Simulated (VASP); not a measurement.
Wanted: the native input for a VASP 6.6.1 run.

```
Task                   : single point
Functional             : PBE
Potentials or basis    : VASP PAW PBE potentials, release 64 (Zr_sv, O)
Cutoff                 : 600 eV
k mesh                 : 8 × 8 × 8
Occupations            : gaussian, width 0.05 eV
Spin                   : no spin polarisation
Dipole correction      : no
Further INCAR settings : ALGO = Normal; EDIFF = 1e-06; NBANDS = 19
```

The structure of ZrO2 lies in POSCAR:

```
ZrO2
1.0
    0.0000000000      2.5901986958      2.6746391732
    2.5901986958      0.0000000000      2.6746391732
    2.5901986958      2.5901986958      0.0000000000
Zr O
1 2
Direct
    0.0000000000      0.0000000000      0.0000000000
    0.2500000000      0.2500000000      0.2500000000
    0.7500000000      0.7500000000      0.7500000000
```

This cell differs from its parent crystal: volume 11.963 Å^3 an atom, c/a of the conventional cell 1.0326.

The input as run:

INCAR

```
SYSTEM = ZrO2
  PREC = Accurate
  ENCUT = 600
  EDIFF = 1E-6
  ISMEAR = 0
  SIGMA = 0.05
  LREAL = .FALSE.
  LASPH = .TRUE.
  NELM = 120
  ALGO = Normal
  ISIF = 2
  LWAVE = .FALSE.
  LCHARG = .FALSE.
  GGA = PE
  NBANDS = 19
  GGA_COMPAT = .FALSE.
```

KPOINTS

```
Automatic mesh
0
G
  8 8 8
  0 0 0
```

Potentials or basis: VASP PAW PBE potentials, release 64 (Zr_sv, O).

Command:

```console
$ cat potpaw_PBE.64/Zr_sv/POTCAR potpaw_PBE.64/O/POTCAR > POTCAR
$ mpirun -np 1 vasp_std > vasp.out
```

Results of the run:

```json
{
  "Pressure": "-14.1 GPa",
  "Band gap on the k mesh": "2.85 eV, indirect (least direct gap 3.33 eV)"
}
```

Run time: 66 s on 1 thread of Intel(R) Xeon(R) Platinum 8488C (Sapphire Rapids), on a shared host, peak memory 0.19 GiB.
